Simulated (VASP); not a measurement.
Input of a VASP 6.6.1 run:

INCAR

```
ALGO = Normal ; EDIFF = 1E-6
ENCUT = 600 ; GGA = PE
GGA_COMPAT = F ; ISIF = 2
ISMEAR = 0 ; ISPIN = 2
LASPH = T ; LCHARG = F
LORBIT = 11 ; LREAL = F
LWAVE = F ; MAGMOM = 0 0 0.1 0 0
NBANDS = 25 ; NELM = 200
PREC = Accurate ; SIGMA = 0.1
```

File KPOINTS:

```
k-points
0
Gamma
  6 6 4
```

Contents of POSCAR:

```
Mg2CdN2
1.0
    3.5528825911      0.0000000000      0.0000000000
   -1.7764412955      3.0768865806      0.0000000000
    0.0000000000      0.0000000000      5.9838310064
Mg Cd N
2 1 2
Direct
    0.6666666667      0.3333333333      0.1534420000
    0.3333333333      0.6666666667      0.8465580000
    0.0000000000      0.0000000000      0.5000000000
    0.6666666667      0.3333333333      0.7722310000
    0.3333333333      0.6666666667      0.2277690000
```

Potentials or basis: VASP PAW PBE potentials, release 64 (Mg, Cd, N).

Run with:

```bash
$ cat potpaw_PBE.64/Mg/POTCAR potpaw_PBE.64/Cd/POTCAR potpaw_PBE.64/N/POTCAR > POTCAR
$ mpirun -np 1 vasp_std > vasp.out
```

Q: Predict the pressure.

A: -0.4 GPa.

Q: What does it give for the largest force?

A: 0.027 eV/Å.

Q: Estimate the band gap on the k mesh.

A: 0.35 eV (least direct gap 0.68 eV).

Q: Estimate the net moment.

A: 0.00 μB per cell.

Forces in eV/Å, atoms in the order of the input:
```
Mg   0.000  0.000  0.027
Mg   0.000  0.000 -0.027
Cd   0.000  0.000  0.000
N    0.000  0.000  0.009
N    0.000  0.000 -0.009
```

Caveat: semilocal functionals underestimate gaps, and a narrow one can read as zero. A k mesh can miss the band edges.

Run time: the PBE single point behind this (5 atoms in its input) took 80 s (wall time) on one MPI rank of Intel Xeon (Emerald Rapids). The host was shared with other jobs.
